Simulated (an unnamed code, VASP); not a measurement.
# Two plane-wave programs on Si2W

```xyz
3
Lattice="-1.6032 1.6032 4.1499 1.6032 -1.6032 4.1499 1.6032 1.6032 -4.1499" Properties=species:S:1:pos:R:3 pbc="T T T"
Si    0.0000    0.0000    2.7769
Si    0.0000    0.0000    5.5229
W     0.0000    0.0000    0.0000
```

Alike in both runs: task single point; functional PBE; k mesh 18 × 18 × 18; occupations gaussian, width 0.15 eV; no spin polarisation.

|  | VASP | unnamed code |
| --- | --- | --- |
| version | VASP 6.6.1 | unnamed code |
| potentials or method | VASP PAW PBE potentials, release 64 (Si, W_sv) | scalar-relativistic, plane waves, PAW |
| plane-wave cutoff (eV) | 520 | 420 |
| valence electrons in the cell | 22 | 22 |

VASP gave:

```
gap on the k mesh at the Fermi level (eV)                     : none
pressure (GPa)                                                : -8.0
traceless stress, the component that is largest in VASP (GPa) : -13.53
rms of the force components (eV/Å)                            : 0.073
```

Problem. Which values does the unnamed code return?

Solution. gap on the k mesh at the Fermi level (eV): none; pressure (GPa): -8.0; traceless stress, the component that is largest in VASP (GPa): -13.48; rms of the force components (eV/Å): 0.075.

Atom by atom the forces differ by 0.002 eV/Å (rms over components). A gap of «none» marks a metal or a gap that the smearing closes. The functional is the same, so the differences come from potentials, cutoffs and numerics.

Spin-orbit coupling is off throughout.

Cost of the runs:

- unnamed code: 14 s of wall time on 2 threads of an Arm Neoverse N1, started by `dft run input.yaml --threads 2 --pin off --max-ram 4096MiB --backend cpu --events-out ev --progress --plain --runs-dir out`.

Each run was timed once on a shared host, so it is rough. A run may also have computed things that aren't shown. The unnamed code was a development build. These times show the scale of the cost.
